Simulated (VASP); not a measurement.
# Tl3Ge2H (P-6m2) in VASP: a series of runs

The runs below take Tl3Ge2H through single point, relaxation of cell and atoms, with PBE.

Everything below comes from runs of VASP 6.6.1. Logs are shortened: lines on timing, memory, paths and dates and some standing lists are left out, and cuts for length are marked.

## Step 1: The cell of the first run

It takes space group P-6m2 (No. 187, hexagonal). The conventional cell has a = 6.993 Å, b = 6.993 Å, c = 3.764 Å, α = 90.00°, β = 90.00°, γ = 120.00°. Within 4.0 Å of Tl (site symmetry mm2) lie 6 Ge at 2.90 to 3.97 Å and 6 Tl at 3.17 to 3.82 Å and 2 H at 3.50 Å. Ge (site symmetry -6m2) has 6 Tl at 2.90 Å and 2 Ge at 3.76 Å within 3.8 Å. Within 2.5 Å of Ge (site symmetry -6m2) lie 2 H at 1.88 Å. Within 2.5 Å of H (site symmetry -6m2) lie 2 Ge at 1.88 Å.

The cell was generated, and may not be a known phase.

## Step 2: Single point, PBE

INCAR reads:

```
PREC = Accurate ; ENCUT = 520
EDIFF = 1E-7 ; ISMEAR = 0
SIGMA = 0.1 ; LREAL = F
LASPH = T ; NELM = 80
ALGO = Normal ; ISIF = 2
LWAVE = F ; LCHARG = T
GGA = PE ; LELF = T
LVHAR = T ; NBANDS = 43
```

KPOINTS reads:

```
regular mesh
0
Gamma
  6 6 8
```

POSCAR reads:

```
Tl3Ge2H
1.0
    6.9927183664      0.0000000000      0.0000000000
   -3.4963591832      6.0558717468      0.0000000000
    0.0000000000      0.0000000000      3.7635020583
Tl Ge H
3 2 1
Direct
    0.1511998025      0.8488001975      0.5000000000
    0.1511998025      0.3023996051      0.5000000000
    0.6976003949      0.8488001975      0.5000000000
    0.3333333333      0.6666666667      0.0000000000
    0.6666666667      0.3333333333      0.0000000000
    0.6666666667      0.3333333333      0.5000000000
```

Potentials or basis: VASP PAW PBE potentials, release 64 (Tl_d, Ge_d, H).

Command:

```sh
$ cat potpaw_PBE.64/Tl_d/POTCAR potpaw_PBE.64/Ge_d/POTCAR potpaw_PBE.64/H/POTCAR > POTCAR
$ mpirun -np 1 vasp_std > vasp.out
```

OUTCAR:

```text
PREC = Accurate
   ENCUT = 520
   EDIFF = 1E-7
   ISMEAR = 0
   LREAL = F
   LASPH = T
   NELM = 80
   ISIF = 2
   GGA = PE

 ion  position               nearest neighbor table
   1  0.151  0.849  0.500-   4 2.90   4 2.90   2 3.17   3 3.17   2 3.82   3 3.82
   2  0.151  0.302  0.500-   4 2.90   4 2.90   1 3.17   3 3.17   3 3.82   1 3.82
   3  0.698  0.849  0.500-   4 2.90   4 2.90   2 3.17   1 3.17   2 3.82   1 3.82
   4  0.333  0.667  0.000-   2 2.90   2 2.90   1 2.90   1 2.90   3 2.90   3 2.90
   5  0.667  0.333  0.000-   6 1.88   6 1.88
   6  0.667  0.333  0.500-   5 1.88   5 1.88

  LATTYP: Found a hexagonal cell.
 ALAT       =     6.9927183664
 C/A-ratio  =     0.5382030079

  Lattice vectors:

 A1 = (   6.9927183664,   0.0000000000,   0.0000000000)
 A2 = (  -3.4963591832,   6.0558717468,   0.0000000000)
 A3 = (   0.0000000000,   0.0000000000,   3.7635020583)

Analysis of symmetry for initial positions (statically):
=====================================================================
 Subroutine PRICEL returns:
 Original cell was already a primitive cell.

 Routine SETGRP: Setting up the symmetry group for a
 hexagonal supercell.

 Subroutine GETGRP returns: Found 12 space group operations
 (whereof 12 operations were pure point group operations)
 out of a pool of 24 trial point group operations.

The static configuration has the point symmetry D_3h.

Analysis of symmetry for dynamics (positions and initial velocities):
=====================================================================
 Subroutine PRICEL returns:
 Original cell was already a primitive cell.

 Routine SETGRP: Setting up the symmetry group for a
 hexagonal supercell.

 Subroutine GETGRP returns: Found 12 space group operations
 (whereof 12 operations were pure point group operations)
 out of a pool of 24 trial point group operations.

The dynamic configuration has the point symmetry D_3h.

 Subroutine INISYM returns: Found 12 space group operations
 (whereof 12 operations are pure point group operations),
 and found     1 'primitive' translations

----------------------------------------------------------------------------------------

                                     Primitive cell

  volume of cell :     159.3730

  direct lattice vectors                    reciprocal lattice vectors
     6.992718366  0.000000000  0.000000000     0.143005902  0.082564496  0.000000000
    -3.496359183  6.055871747  0.000000000     0.000000000  0.165128992  0.000000000
     0.000000000  0.000000000  3.763502058     0.000000000  0.000000000  0.265709965

[... 97 lines left out ...]
   ISIF   =      2    stress and relaxation
   ISYM   =      2    0-nonsym 1-usesym 2-fastsym
   POTIM  = 0.5000    time-step for ionic-motion
   TEBEG  =    0.0;   TEEND  =   0.0 temperature during run
   PSTRESS=    0.0 pullay stress
   NELECT =      68.0000    total number of electrons
   NUPDOWN=      -1.0000    fix difference up-down
   EMIN   =  10.00;   EMAX   =-10.00  energy-range for DOS
   EFERMI =   0.00;   METHOD = LEGACY
   ISMEAR =     0;   SIGMA  =   0.10  broadening in eV -4-tet -1-fermi 0-gaus
   EFERMI_NEDOS =   21; number of points for ismear=-14 and -15
   IALGO  =     38    algorithm
   IMIX   =      4    mixing-type and parameters
     AMIX     =   0.40;   BMIX     =  1.00
     AMIX_MAG =   1.60;   BMIX_MAG =  1.00
  volume/ion in A,a.u.               =      26.56       179.25
  Fermi-wavevector in a.u.,A,eV,Ry     =   1.232460  2.329012 20.666675  1.518958
  Thomas-Fermi vector in A             =   2.367229
   LORBIT       =      0    0 simple, 1 ext, 2 COOP (PROOUT), +10 PAW based schemes
   GGA     = PE    functional components
   LHFCALC =     F    Hartree Fock is set to
   AEXX    =    0.0000 exact exchange contribution
   IVDW    =     0    specifies the selected vdW correction
   LEPSILON=     F    determine dielectric tensor
   LRPA    =     F    only Hartree local field effects (RPA)
 non-spin polarized calculation
 Gauss-broadening in eV      SIGMA  =   0.10
  energy-cutoff  :      520.00
  volume of cell :      159.37
 maximum number of plane-waves:      4323
 NGX is ok and might be reduce to    54

 number of electron      67.9999973 magnetization

 Free energy of the ion-electron system (eV)
  ---------------------------------------------------
  ext. energy  EPLUGINS =         0.00000000
  ---------------------------------------------------
  free energy    TOTEN  =       -16.44178833 eV

  energy without entropy =      -16.43013811  energy(sigma->0) =      -16.43596322

 E-fermi :   4.3263     XC(G=0):  -9.3239

 val. band max:        4.3221466817   @ k =   0.3333   0.3333   0.0000
 cond. band min:       4.3426633794   @ k =   0.1667   0.1667   0.5000
 fundamental gap:      0.0205166977
 Fermi energy:         4.3263164114

 k-point     1 :       0.0000    0.0000    0.0000
  band No.  band energies     occupation
      1     -20.4286      2.00000
      2     -20.4286      2.00000
      3     -20.3720      2.00000
      4     -20.3607      2.00000
      5     -20.3607      2.00000
      6     -20.3378      2.00000
[... 1093 lines left out ...]
     42       8.7787      0.00000
     43       9.5915      0.00000

 [... further k-points ...]

------------------------ aborting loop because EDIFF is reached ----------------------------------------

  FORCE on cell =-STRESS in cart. coord.  units (eV):
  Direction    XX          YY          ZZ          XY          YZ          ZX
  --------------------------------------------------------------------------------------
  -------------------------------------------------------------------------------------
  Total       -0.0516420     -0.0516420     -0.0328019      0.0000000     -0.0000000      0.0000000
  in kB       -0.5191572     -0.5191572     -0.3297576      0.0000000     -0.0000000      0.0000000
  external PRESSURE =      -0.4560240 kB  Pullay stress =       0.0000000 kB

 VOLUME and BASIS-vectors are now :
 -----------------------------------------------------------------------------
  energy-cutoff  :      520.00
  volume of cell :      159.37
      direct lattice vectors                 reciprocal lattice vectors
     6.992718366  0.000000000  0.000000000     0.143005902  0.082564496  0.000000000
    -3.496359183  6.055871747  0.000000000     0.000000000  0.165128992  0.000000000
     0.000000000  0.000000000  3.763502058     0.000000000  0.000000000  0.265709965

 POSITION                                       TOTAL-FORCE (eV/Angst)
 -----------------------------------------------------------------------------------
     -1.91041      5.14023      1.88175        -0.006339      0.003660      0.000000
     -0.00000      1.83129      1.88175        -0.000000     -0.007320     -0.000000
      1.91041      5.14023      1.88175         0.006339      0.003660      0.000000
     -0.00000      4.03725      0.00000        -0.000000      0.000000     -0.000000
      3.49636      2.01862      0.00000         0.000000      0.000000     -0.000000
      3.49636      2.01862      1.88175         0.000000      0.000000     -0.000000
 -----------------------------------------------------------------------------------
    total drift:                               -0.000000      0.000000     -0.000000

  FREE ENERGIE OF THE ION-ELECTRON SYSTEM (eV)
  ---------------------------------------------------
  free  energy   TOTEN  =       -16.4417883321 eV

  energy  without entropy=      -16.4301381137  energy(sigma->0) =      -16.43596322
```

OSZICAR:

```text
N       E                     dE             d eps       ncg     rms          rms(c)
DAV:   1     0.653542344919E+03    0.65354E+03   -0.33515E+04  3884   0.287E+03
DAV:   2     0.834241047698E+02   -0.57012E+03   -0.54919E+03  3026   0.885E+02
DAV:   3    -0.112237337171E+02   -0.94648E+02   -0.93206E+02  3306   0.178E+02
DAV:   4    -0.167824527873E+02   -0.55587E+01   -0.55404E+01  3385   0.503E+01
DAV:   5    -0.169055103879E+02   -0.12306E+00   -0.12303E+00  3436   0.780E+00    0.542E+00
DAV:   6    -0.164988639816E+02    0.40665E+00   -0.73157E-01  3382   0.447E+00    0.324E+00
DAV:   7    -0.164406579060E+02    0.58206E-01   -0.35851E-01  3226   0.248E+00    0.163E+00
DAV:   8    -0.164420978670E+02   -0.14400E-02   -0.49368E-02  3320   0.860E-01    0.510E-01
DAV:   9    -0.164417237621E+02    0.37410E-03   -0.24200E-03  3468   0.271E-01    0.107E-01
DAV:  10    -0.164417812309E+02   -0.57469E-04   -0.72716E-04  3249   0.962E-02    0.230E-02
DAV:  11    -0.164417836791E+02   -0.24482E-05   -0.64465E-05  3495   0.442E-02    0.126E-02
DAV:  12    -0.164417881104E+02   -0.44313E-05   -0.13400E-05  3239   0.150E-02    0.389E-03
DAV:  13    -0.164417882013E+02   -0.90871E-07   -0.17242E-06  2901   0.739E-03    0.957E-04
DAV:  14    -0.164417883077E+02   -0.10649E-06   -0.24277E-07  2412   0.290E-03    0.506E-04
DAV:  15    -0.164417883321E+02   -0.24305E-07   -0.28964E-08  1741   0.107E-03
   1 F= -.16441788E+02 E0= -.16435963E+02  d E =-.116502E-01
```

Wall time 4.2 min (1 thread of Intel Xeon 8481C, shared host); peak memory 0.4 GiB.

Results:

- Free energy: -16.4418 eV
- Pressure: 0.0 GPa
- Largest force: 0.007 eV/Å
- Band gap on the k mesh: zero (bands 34 and 35 overlap by 1.40 eV)

Forces in eV/Å, atoms in the order of the input:
```
Tl  -0.006  0.004  0.000
Tl   0.000 -0.007  0.000
Tl   0.006  0.004  0.000
Ge   0.000  0.000  0.000
Ge   0.000  0.000  0.000
H    0.000  0.000  0.000
```

Levels at points of the mesh, in eV from the Fermi level:
```csv
k point,band 32,band 33,band 34,band 35,band 36,band 37
"(0.00, 0.00, 0.00)",-2.53,0.67,1.04,1.74,1.74,2.08
"(0.50, 0.00, 0.00)",-0.84,0.22,0.39,0.95,1.05,1.28
"(0.00, 0.00, 0.50)",-2.96,-1.61,-1.61,0.17,0.34,0.34
"(0.50, 0.00, 0.50)",-2.43,-1.88,-0.64,0.48,1.21,2.12
```

Caveat: spin-orbit coupling is left out, which moves the levels of the heavy elements.

## Step 3: Single point, PBE

This run uses another cell than the first one, of 26.63 Å³/atom.

INCAR reads:

```
PREC     = Accurate       # precision mode
ENCUT    = 520            # plane-wave cutoff, eV
EDIFF    = 1E-6           # SCF threshold, eV
ISMEAR   = 0              # smearing method
SIGMA    = 0.1            # smearing width, eV
LREAL    = False          # projectors in reciprocal space
LASPH    = True           # aspherical terms in the spheres
NELM     = 80             # most SCF steps
ALGO     = Normal         # electronic algorithm
ISIF     = 2              # what is computed and relaxed
LWAVE    = False          # write WAVECAR
LCHARG   = False          # write CHGCAR
GGA      = PE             # functional
NBANDS   = 43             # bands
```

KPOINTS reads:

```
Automatic mesh
0
Gamma
  6 6 10
```

POSCAR reads:

```
Tl3Ge2H
1.0
    6.9804809157      0.0000000000      0.0000000000
   -3.4902404579      6.0452738036      0.0000000000
    0.0000000000      0.0000000000      3.7869371749
Tl Ge H
3 2 1
Direct
    0.1512623564      0.8487376436      0.5000000000
    0.1512623564      0.3025247128      0.5000000000
    0.6974752872      0.8487376436      0.5000000000
    0.3333333333      0.6666666667      0.0000000000
    0.6666666667      0.3333333333      0.0000000000
    0.6666666667      0.3333333333      0.5000000000
```

Potentials or basis: VASP PAW PBE potentials, release 64 (Tl_d, Ge_d, H).

Command:

```sh
$ cat potpaw_PBE.64/Tl_d/POTCAR potpaw_PBE.64/Ge_d/POTCAR potpaw_PBE.64/H/POTCAR > POTCAR
$ mpirun -np 1 vasp_std > vasp.out
```

It took 4 min on 1 thread of Intel Xeon 8481C, shared host; peak memory 0.42 GiB.

It converged, with:

* Free energy: -16.3975 eV
* Pressure: -0.1 GPa
* Largest force: 0.006 eV/Å
* Band gap on the k mesh: zero (bands 34 and 35 overlap by 1.30 eV)

Forces on the atoms (eV/Å):
```
Tl  -0.005  0.003  0.000
Tl   0.000 -0.006  0.000
Tl   0.005  0.003  0.000
Ge   0.000  0.000  0.000
Ge   0.000  0.000  0.000
H    0.000  0.000  0.000
```

Levels at points of the mesh, in eV from the Fermi level:
| k point | band 32 | band 33 | band 34 | band 35 | band 36 | band 37 |
| --- | --- | --- | --- | --- | --- | --- |
| (0.00, 0.00, 0.00) | -2.53 | 0.55 | 0.99 | 1.75 | 1.75 | 1.99 |
| (0.50, 0.00, 0.00) | -0.83 | 0.22 | 0.40 | 0.94 | 0.95 | 1.23 |
| (0.00, 0.00, 0.50) | -3.01 | -1.64 | -1.64 | 0.15 | 0.31 | 0.31 |
| (0.50, 0.00, 0.50) | -2.45 | -1.92 | -0.67 | 0.46 | 1.20 | 2.09 |

Caveat: spin-orbit coupling is left out, which moves the levels of the heavy elements.

## Step 4: Relaxation of cell and atoms, PBE

This run uses another cell than the first one, of 28.51 Å³/atom.

INCAR reads:

```
SYSTEM = Tl3Ge2H
PREC = Accurate
ENCUT = 600
EDIFF = 1E-6
ISMEAR = 0
SIGMA = 0.1
LREAL = .False.
LASPH = .True.
NELM = 80
ALGO = Normal
ISIF = 3
LWAVE = .False.
LCHARG = .False.
GGA = PE
IBRION = 2
NSW = 90
EDIFFG = -0.04
```

KPOINTS reads:

```
regular mesh
0
Gamma
  3 3 4
  0 0 0
```

POSCAR reads:

```
Tl3Ge2H
1.0
    6.5176319300      0.0000000000      0.0000000000
   -3.2588159600      5.6444348200      0.0000000000
    0.0000000000      0.0000000000      4.6503638100
Tl Ge H
3 2 1
Direct
    0.1763467900      0.8236532100      0.5000000000
    0.1763467900      0.3526935700      0.5000000000
    0.6473064300      0.8236532100      0.5000000000
    0.3333333300      0.6666666700      0.0000000000
    0.6666666700      0.3333333300      0.0000000000
    0.6666666700      0.3333333300      0.5000000000
```

Command:

```sh
$ cat potpaw_PBE.64/Tl_d/POTCAR potpaw_PBE.64/Ge_d/POTCAR potpaw_PBE.64/H/POTCAR > POTCAR
$ mpirun -np 1 vasp_std > vasp.out
```

Wall time 6.8 min (1 thread of Intel Xeon 8481C, shared host); peak memory 0.4 GiB.

Results (log left out):

```
Free energy                           : -16.1204 eV
Relaxed volume                        : 26.64 Å³/atom
Relaxed cell                          : a = 6.448 Å, b = 6.448 Å, c = 4.439 Å, α = 90.00°, β = 90.00°, γ = 120.00°
Space group after relaxing (to 0.1 Å) : P-6m2 (No. 187)
Energy gained by relaxing             : 82.7 meV/atom
Ionic steps                           : 7
Pressure after relaxing               : 0.0 GPa
Largest force after relaxing          : 0.005 eV/Å
Band gap on the k mesh                : zero (bands 34 and 35 overlap by 0.54 eV)
```

Forces on the atoms (eV/Å):
```
Tl   0.004 -0.002  0.000
Tl   0.000  0.005  0.000
Tl  -0.004 -0.002  0.000
Ge   0.000  0.000  0.000
Ge   0.000  0.000  0.000
H    0.000  0.000  0.000
```

Stress tensor (GPa, compression positive):
```
 0.07  0.00  0.00
 0.00  0.07  0.00
 0.00  0.00 -0.08
```

The path:
```
step  energy change (eV)  largest force (eV/Å)  pressure (GPa)  volume (Å³)
   1              0.0000                1.7846            0.16       171.08
   2             -0.3306                0.7841           -1.08       171.76
   3             -0.4188                0.0209           -1.75       172.39
   4             -0.4873                0.1035           -0.59       163.41
   5             -0.4930                0.1364           -0.18       160.60
   6             -0.4931                0.1444           -0.09       160.06
   7             -0.4965                0.0045            0.02       159.82
```

Final structure:
```
Tl Ge H
1.0
     6.44788    0.00000    0.00000
    -3.22394    5.58403    0.00000
     0.00000    0.00000    4.43880
Tl Ge H
3 2 1
Cartesian
  -1.6758 4.6902 2.2194
  0.0000 1.7876 2.2194
  1.6758 4.6902 2.2194
  0.0000 3.7227 0.0000
  3.2239 1.8613 0.0000
  3.2239 1.8613 2.2194
```

Levels at points of the mesh, in eV from the Fermi level:
| k point | band 30 | band 31 | band 32 | band 33 | band 34 | band 35 | band 36 | band 37 | band 38 | band 39 |
| --- | --- | --- | --- | --- | --- | --- | --- | --- | --- | --- |
| (0.00, 0.00, 0.00) | -5.20 | -2.50 | -2.50 | -1.71 | -1.04 | 0.10 | 0.90 | 2.30 | 2.30 | 3.16 |
| (0.00, 0.00, 0.50) | -4.25 | -3.87 | -3.24 | -1.79 | -1.79 | -0.42 | -0.42 | -0.04 | -0.04 | 0.78 |

Caveat: the k points lie up to 0.38 Å⁻¹ apart in the final cell, too coarse for converged energies and pressures of a metal; spin-orbit coupling is left out, which moves the levels of the heavy elements.

## Step 5: The runs side by side

```csv
task,cell,k mesh,cutoff (eV),gap on the mesh (eV),pressure (GPa),largest force (eV/Å)
single point,"a = 6.993, b = 6.993, c = 3.764 Å, angles 90.0, 90.0, 120.0°, 6 atoms, atomic positions A",6 × 6 × 8,520,none,0.0,0.01
single point,"a = 6.980, b = 6.980, c = 3.787 Å, angles 90.0, 90.0, 120.0°, 6 atoms, atomic positions B",6 × 6 × 10,520,none,-0.1,0.01
relaxation of cell and atoms,"relaxed from a = 6.518, b = 6.518, c = 4.650 Å, angles 90.0, 90.0, 120.0°, 6 atoms, atomic positions C",3 × 3 × 4,600,none,0.0,-
```

Alike in all rows: level PBE; potentials or basis VASP PAW PBE potentials, release 64 (Tl_d, Ge_d, H); no spin polarisation; smearing gaussian 0.1 eV.

Caveats: some runs use coarse meshes; spin-orbit coupling is left out, which moves the levels of the heavy elements.

Absolute energies hang on the potentials; compare differences alone.

The gap in the log of VASP goes by the Fermi energy; the results here count the filled bands.